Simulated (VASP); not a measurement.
Input of a VASP 6.6.1 run:

INCAR

```
  ALGO = Normal
  EDIFF = 1E-6
  ENCUT = 520
  GGA_COMPAT = F
  ISIF = 2
  ISMEAR = -1
  LASPH = T
  LCHARG = F
  LREAL = Auto
  LWAVE = F
  NBANDS = 82
  NELECT = 120.0
  NELM = 120
  PREC = Accurate
  SIGMA = 0.01
```

Contents of KPOINTS:

```
Automatic mesh
0
Gamma
  1 1 1
  0.25 0.25 0.25
```

Contents of POSCAR:

```
MgSi15C15
1.0
    6.1879230300      0.0000000600      0.0000000000
   -3.0939615600      5.3588985100      0.0000000000
    0.0000000000      0.0000000000     10.1287833600
Si Mg C
15 1 15
Direct
    0.3411800700      0.1713323100      0.9397914700
    0.0011747800     -0.0034470000      0.7393871300
   -0.0011684900      0.0026352800      0.1837359400
    0.3349356300      0.6664000600      0.9375460200
    0.1847216900      0.7987945200      0.4239597900
    0.0066639200      0.5050949400      0.6893365100
   -0.0043519900      0.4910775100      0.1857246800
    0.8328492300      0.1686656400      0.9406144300
    0.6702474100      0.3454776100      0.4329762600
    0.4997985700     -0.0029129200      0.6873380300
    0.5000705400      0.0064545600      0.1844222700
    0.8312381500      0.6578386800      0.9418452600
    0.6047921100      0.7994330800      0.4226642500
    0.5066350400      0.5093141800      0.6889103100
    0.4896349100      0.4921974500      0.1846456100
    0.1596177700      0.3137787700      0.4426085500
    0.3434555800      0.1725700900      0.7474344700
    0.1590472000      0.3272407900      0.2397253900
   -0.0004494100     -0.0029997800     -0.0056713600
    0.3374482400      0.6683299700      0.7503250700
    0.1623122200      0.8328543000      0.2460122400
   -0.0130204800      0.5147313600      0.5074220500
    0.0020122200      0.5003986600     -0.0004865100
    0.8337987100      0.1675842600      0.7473684700
    0.6637580400      0.3364684600      0.2482627600
    0.5023562100      0.0124476000      0.5003485600
    0.4999487100      0.0001506500     -0.0008287300
    0.8336109700      0.6579126200      0.7542638200
    0.6615764500      0.8324780800      0.2446220700
    0.5363163200      0.5256856200      0.5073213700
    0.5009453800      0.5019062000     -0.0008429500
```

Potentials or basis: VASP PAW LDA potentials, release 64 (Si, Mg, C).

Command:

```console
$ cat potpaw_LDA.64/Si/POTCAR potpaw_LDA.64/Mg/POTCAR potpaw_LDA.64/C/POTCAR > POTCAR
$ mpirun -np 1 vasp_std > vasp.out
```

(1) Predict the largest force.

Results:

(1) 0.428 eV/Å.

Caveat: the k points lie up to 0.59 Å⁻¹ apart; the cell carries a net charge on a neutralising background, which shifts energy and pressure.

Timing: the LDA single point behind this (31 atoms in its input) took 8.4 min on one MPI rank of Intel Xeon 8259CL. The host was shared with other jobs, which can slow a run.
